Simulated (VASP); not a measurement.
Write the native input for VASP 6.6.1 that does the following.

* Task: electric field gradients
* Functional: LDA
* Potentials or basis: VASP PAW LDA potentials, release 64 (Ti_sv)
* Cutoff: 400 eV
* k mesh: 14 × 14 × 14
* Occupations: fermi-dirac, width 0.05 eV
* Spin: no spin polarisation
* Dipole correction: no
* Further INCAR settings: ALGO = Normal; EDIFF = 1e-08; NBANDS = 12

The structure of Ti lies in POSCAR:

```
Ti
1.0
    0.0000000000      2.0564785073      2.0564785073
    2.0564785073      0.0000000000      2.0564785073
    2.0564785073      2.0564785073      0.0000000000
Ti
1
Direct
    0.0000000000      0.0000000000      0.0000000000
```

The input as run:

INCAR

```
SYSTEM = Ti
ALGO = Normal
EDIFF = 1E-8
ENCUT = 400
GGA_COMPAT = .False.
ISIF = 2
ISMEAR = -1
LASPH = .True.
LCHARG = .False.
LEFG = .True.
LREAL = .False.
LWAVE = .False.
NBANDS = 12
NELM = 120
PREC = Accurate
SIGMA = 0.05
```

KPOINTS

```
k-points
0
Gamma
  14 14 14
  0 0 0
```

Potentials or basis: VASP PAW LDA potentials, release 64 (Ti_sv).

The run is started by

```bash
$ cat potpaw_LDA.64/Ti_sv/POTCAR > POTCAR
$ mpirun -np 1 vasp_std > vasp.out
```

Results of the run:

| Quantity | Value |
| --- | --- |
| Pressure | -9.4 GPa |
| Band gap on the k mesh | zero (band 6 reaches 8.81 eV, above the bottom of band 7 at 7.56 eV) |

Caveat: without QUAD_EFG the Cq values of the log hold for a quadrupole moment of 1 mb, not for the nuclei.

Run time: 13 s on 1 thread of Intel Xeon 6975P-C, on a shared host, peak memory 0.13 GiB.
